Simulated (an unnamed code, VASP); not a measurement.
**K2S: VASP beside the unnamed code**

POSCAR

```
K2S
1.0
    0.0246850456      3.7274418913      3.7274418913
    3.7274418913      0.0246850456      3.7274418913
    3.7274418913      3.7274418913      0.0246850456
S K
1 2
Direct
    0.0000000000      0.0000000000      0.0000000000
    0.2497083801      0.2497083801      0.2497083801
    0.7502916199      0.7502916199      0.7502916199
```

Contents of INCAR.step1:

```
SYSTEM = K2S
PREC = Accurate
ENCUT = 400
EDIFF = 1E-5
ISMEAR = 0
SIGMA = 0.01
LREAL = .False.
LASPH = .True.
NELM = 120
ALGO = Normal
ISIF = 2
LWAVE = .True.
LCHARG = .False.
NBANDS = 19
GGA = PE
GGA_COMPAT = .False.
```

The input INCAR.step2:

```
SYSTEM = K2S
PREC = Accurate
ENCUT = 400
EDIFF = 1E-6
ISMEAR = 0
SIGMA = 0.01
LREAL = .False.
LASPH = .True.
NELM = 120
ALGO = Normal
ISIF = 2
LWAVE = .False.
LCHARG = .False.
GGA = PE
LHFCALC = .True.
HFSCREEN = 0.2079
PRECFOCK = Normal
NBANDS = 19
ISTART = 1
GGA_COMPAT = .False.
```

File KPOINTS:

```
regular mesh
0
Gamma
  4 4 4
  0 0 0
```

Input for the unnamed code:

```yaml
crystal:
  lattice:
    - [0.0246850456, 3.7274418913, 3.7274418913]
    - [3.7274418913, 0.0246850456, 3.7274418913]
    - [3.7274418913, 3.7274418913, 0.0246850456]
  atoms:
    - { symbol: S, position: [0.0, 0.0, 0.0] }
    - { symbol: K, position: [0.2497083801, 0.2497083801, 0.2497083801] }
    - { symbol: K, position: [0.7502916199, 0.7502916199, 0.7502916199] }
kpoints:
  mp_grid: { grid: [4, 4, 4] }
  band_path:
    path:
      - [0.0, 0.0, 0.0]
      - [0.5, 0.0, 0.5]
      - [0.625, 0.25, 0.625]
      - [0.375, 0.375, 0.75]
      - [0.5, 0.5, 0.5]
      - [0.5, 0.25, 0.75]
      - [0.0, 0.5, 0.5]
    npoints: 1
hamiltonian:
  xc: hse06
scf:
  occupations: { method: fixed }
  n_extra_bands: 4
output:
  forces: true
  stress: true
  eigenvalues: true
  write_density: true
  write_potential: true
  elf: true
  volumetric_format: npy
```

Change from the starting cell: shear_111 strain +1.0%.

Alike in both runs: task single point; functional HSE06; k mesh 4 × 4 × 4; no spin polarisation.

```csv
,VASP,unnamed code
version,VASP 6.6.1,unnamed code
potentials or method,"VASP PAW PBE potentials, release 64 (S, K_sv)","plane waves, PAW"
plane-wave cutoff (eV),400,420
occupations,"gaussian, width 0.01 eV",fixed
valence electrons in the cell,24,24
```

VASP gave:

| Property | Result |
| --- | --- |
| gap on the k mesh at the Fermi level (eV) | 3.27 |
| pressure (GPa) | 0.0 |
| traceless stress, the component that is largest in VASP (GPa) | -0.07 |

Q: Which values does the unnamed code return?

A: gap on the k mesh at the Fermi level (eV): 3.28; pressure (GPa): -0.1; traceless stress, the component that is largest in VASP (GPa): -0.07.

The unnamed code's warnings: stress exchange threshold loose, stress scf threshold loose.

Run times:

|  | VASP | unnamed code |
| --- | --- | --- |
| wall time | not given | 51 s |
| run on | 1 core | 2 threads |
| processor | Intel Xeon 8259CL | not recorded |
| launch command | `mpirun -np 1 vasp_std > vasp.out` | `dft run input.yaml --threads 2 --pin off --max-ram 2211MiB --backend cpu --events-out ev --progress --plain --runs-dir out` |

Each time is that of a single run on a shared host, so it is rough. A run may also have computed things that aren't shown. The unnamed code was a development build. These times show the scale of the cost.
